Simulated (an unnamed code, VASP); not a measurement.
Two plane-wave programs on Si3C4

Contents of INCAR:

```
SYSTEM = Si3C4
  ALGO = Normal
  EDIFF = 1E-6
  EDIFFG = -0.04
  ENCUT = 600
  GGA = PE
  IBRION = 2
  ISIF = 3
  ISMEAR = 0
  LASPH = .True.
  LCHARG = .False.
  LREAL = .False.
  LWAVE = .False.
  NELM = 60
  NSW = 90
  PREC = Accurate
  SIGMA = 0.1
```

File KPOINTS:

```
k-points
0
Gamma
  4 4 4
  0 0 0
```

File POSCAR:

```
Si3C4
1.0
    4.6881021300      0.0000000000      0.0000000000
    0.0000000000      4.6881021300      0.0000000000
    0.0000000000      0.0000000000      4.6881021300
Si C
3 4
Direct
    0.0000000000      0.0000000000      0.5000000000
    0.5000000000      0.0000000000      0.0000000000
    0.0000000000      0.5000000000      0.0000000000
    0.7206873300      0.7206873300      0.7206873300
    0.2793126700      0.2793126700      0.7206873300
    0.2793126700      0.7206873300      0.2793126700
    0.7206873300      0.2793126700      0.2793126700
```

Input for the unnamed code:

```yaml
crystal:
  lattice:
    - [4.68810213, 0.0, 0.0]
    - [0.0, 4.68810213, 0.0]
    - [0.0, 0.0, 4.68810213]
  atoms:
    - { symbol: Si, position: [0.0, 0.0, 0.5] }
    - { symbol: Si, position: [0.5, 0.0, 0.0] }
    - { symbol: Si, position: [0.0, 0.5, 0.0] }
    - { symbol: C, position: [0.72068733, 0.72068733, 0.72068733] }
    - { symbol: C, position: [0.27931267, 0.27931267, 0.72068733] }
    - { symbol: C, position: [0.27931267, 0.72068733, 0.27931267] }
    - { symbol: C, position: [0.72068733, 0.27931267, 0.27931267] }
basis:
  ecutwfc: 420
kpoints:
  mp_grid: { grid: [4, 4, 4] }
hamiltonian:
  xc: pbe
scf:
  occupations: { method: gaussian, width: 0.1 }
  lower_state_search: "off"
output:
  forces: true
  stress: true
  eigenvalues: true
relax:
  adjacent_minimum: "off"
  f_tol: 0.04
  max_steps: 70
  cell: { stress_tol: 0.4 }
```

Change from the starting cell: species swapped into the Ge3As4 type (P-43m, No. 215).

Alike in both runs: task relaxation of cell and atoms; functional PBE; k mesh 4 × 4 × 4; occupations gaussian, width 0.1 eV; no spin polarisation.

|  | VASP | unnamed code |
| --- | --- | --- |
| version | VASP 6.6.1 | unnamed code |
| potentials or method | VASP PAW PBE potentials, release 64 (Si, C), cutoff 600 eV | scalar-relativistic, plane waves, PAW |
| valence electrons in the cell | 28 | 28 |

VASP gave:

* gap on the k mesh at the Fermi level, each at its own relaxed structure (eV): none
* relaxed volume (Å³/atom): 12.32
* relaxed cell length with the largest relative difference (Å): 4.418

Problem. What did the unnamed code give for the same quantities?

Solution. gap on the k mesh at the Fermi level, each at its own relaxed structure (eV): none; relaxed volume (Å³/atom): 12.34; relaxed cell length with the largest relative difference (Å): 4.421.

A gap of «none» marks a metal or a gap that the smearing closes.

Noted on VASP's run: the volume moved by over 15 %.

Time and hardware:

- unnamed code: 17 s of wall time on 1 thread of an Arm Neoverse V1, started by `dft run input.yaml --threads 1 --pin off --max-ram 2048MiB --backend cpu --events-out ev --progress --plain --runs-dir out`.

Each run was timed once on a shared host, so it is rough. The unnamed code's time covers its whole relaxation, of 7 steps. The unnamed code was a development build.
